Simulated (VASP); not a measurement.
Crystal: P.

```
P
1.0
     4.95671    0.00000    0.00000
     0.00000    4.95671    0.00000
     0.00000    0.00000    4.95671
P
8
Direct
  0.00000 0.00000 0.00000
  0.50000 0.50000 0.50000
  0.25000 0.00000 0.50000
  0.75000 0.00000 0.50000
  0.50000 0.25000 0.00000
  0.50000 0.75000 0.00000
  0.00000 0.50000 0.25000
  0.00000 0.50000 0.75000
```

```yaml
Program: VASP 6.6.1
Task: relaxation of cell and atoms
Functional: r2SCAN
Potentials_or_basis: VASP PAW PBE potentials, release 64 (P)
Cutoff: 600 eV
k_mesh: 5 × 5 × 5
Occupations: fermi-dirac, width 0.1 eV
Spin: no spin polarisation
```

At the start: pressure -2.2 GPa; volume 15.22 Å³/atom.

Question: How do energy, volume and symmetry change on relaxing?

Answer: Over 3 steps the energy falls by 2.9 meV/atom and the volume is 14.81 Å³/atom (-2.7 %); space group Pm-3n (No. 223, to 0.1 Å) before and after.

Step by step:
```tsv
step	energy change (eV)	largest force (eV/Å)	pressure (GPa)	volume (Å³)
1	0.0000	0.0000	-2.20	121.78
2	-0.0232	0.0000	0.26	118.14
3	-0.0234	0.0000	-0.02	118.48
```

Final structure:
```
CELL_PARAMETERS angstrom
4.91154 0.00000 0.00000
0.00000 4.91154 0.00000
0.00000 0.00000 4.91154
ATOMIC_POSITIONS crystal
P 0.00000 0.00000 0.00000
P 0.50000 0.50000 0.50000
P 0.25000 0.00000 0.50000
P 0.75000 0.00000 0.50000
P 0.50000 0.25000 0.00000
P 0.50000 0.75000 0.00000
P 0.00000 0.50000 0.25000
P 0.00000 0.50000 0.75000
```

Caveat: the PAW data sets were made with another functional, which shifts forces and pressure a little.

Cost: the r2SCAN cell relaxation behind this (8 atoms in its input) took 3 min on one MPI rank of Intel Xeon Platinum 8559C (Emerald Rapids). Launch command: `mpirun -np 1 vasp_std > vasp.out`. The host was shared, so the time is rough.
